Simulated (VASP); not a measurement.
TiSi: single point with r2SCAN

TiSi:

```
Ti Si
1.0
     3.52901   -0.02556   -0.17018
    -0.10485    1.77291    2.08122
    -0.08050   -1.89978    2.19221
Ti Si
1 1
Direct
  0.97986 0.01238 0.05406
  0.52014 0.58912 0.54744
```

This cell differs from its parent crystal: atoms moved at random and the cell strained at random.

* Program: VASP 6.6.1
* Task: single point
* Functional: r2SCAN
* Potentials or basis: VASP PAW PBE potentials, release 64 (Ti_sv, Si)
* Cutoff: 550 eV
* k mesh: 10 × 12 × 12
* Occupations: gaussian, width 0.15 eV
* Spin: no spin polarisation
* Dipole correction: no
* Further INCAR settings: ALGO = Normal; EDIFF = 1e-06; NBANDS = 15

* Pressure: 14.6 GPa
* Largest force: 2.658 eV/Å
* Band gap on the k mesh: zero (bands 8 and 9 overlap by 1.20 eV)

Forces on the atoms (eV/Å):
```
Ti   2.110  1.464  0.684
Si  -2.110 -1.464 -0.684
```

Stress tensor (GPa, compression positive):
```
21.69  5.18  3.30
 5.18 10.86  0.79
 3.30  0.79 11.38
```

Levels at points of the mesh, in eV from the Fermi level:
| k point | band 4 | band 5 | band 6 | band 7 | band 8 | band 9 | band 10 | band 11 | band 12 | band 13 |
| --- | --- | --- | --- | --- | --- | --- | --- | --- | --- | --- |
| (0.00, 0.00, 0.00) | -33.74 | -12.59 | -2.62 | -1.56 | -0.56 | 1.45 | 2.59 | 3.12 | 4.48 | 6.60 |
| (0.50, 0.00, 0.00) | -33.74 | -10.69 | -6.99 | -1.16 | 0.00 | 1.33 | 1.92 | 3.24 | 6.82 | 8.56 |
| (0.00, 0.50, 0.00) | -33.90 | -7.96 | -6.89 | -2.51 | -0.84 | 1.17 | 2.21 | 4.85 | 5.40 | 6.70 |
| (0.50, 0.50, 0.00) | -33.89 | -8.11 | -5.09 | -2.86 | -1.64 | 1.22 | 1.50 | 2.37 | 4.45 | 6.66 |
| (0.00, 0.00, 0.50) | -33.73 | -8.77 | -7.00 | -2.87 | -1.01 | 1.96 | 2.64 | 4.33 | 5.02 | 6.92 |
| (0.50, 0.00, 0.50) | -33.72 | -8.89 | -5.04 | -3.40 | -1.92 | 1.88 | 2.18 | 2.45 | 4.25 | 5.64 |
| (0.00, 0.50, 0.50) | -34.14 | -6.69 | -4.36 | -2.37 | -1.35 | -0.46 | -0.09 | 3.46 | 4.15 | 4.60 |
| (0.50, 0.50, 0.50) | -34.20 | -5.53 | -4.54 | -4.12 | -2.98 | 2.28 | 2.68 | 3.19 | 4.19 | 5.29 |

Wall time 13 min on 1 thread of Oxide Virtual Turin-like Processor, with other jobs on the host, peak memory 0.39 GiB.

Caveat: the cell differs from its parent crystal (atoms moved at random and the cell strained at random); the stress differs along the axes, from 11 to 22 GPa; the PAW data sets were made with another functional, which shifts forces and pressure a little.
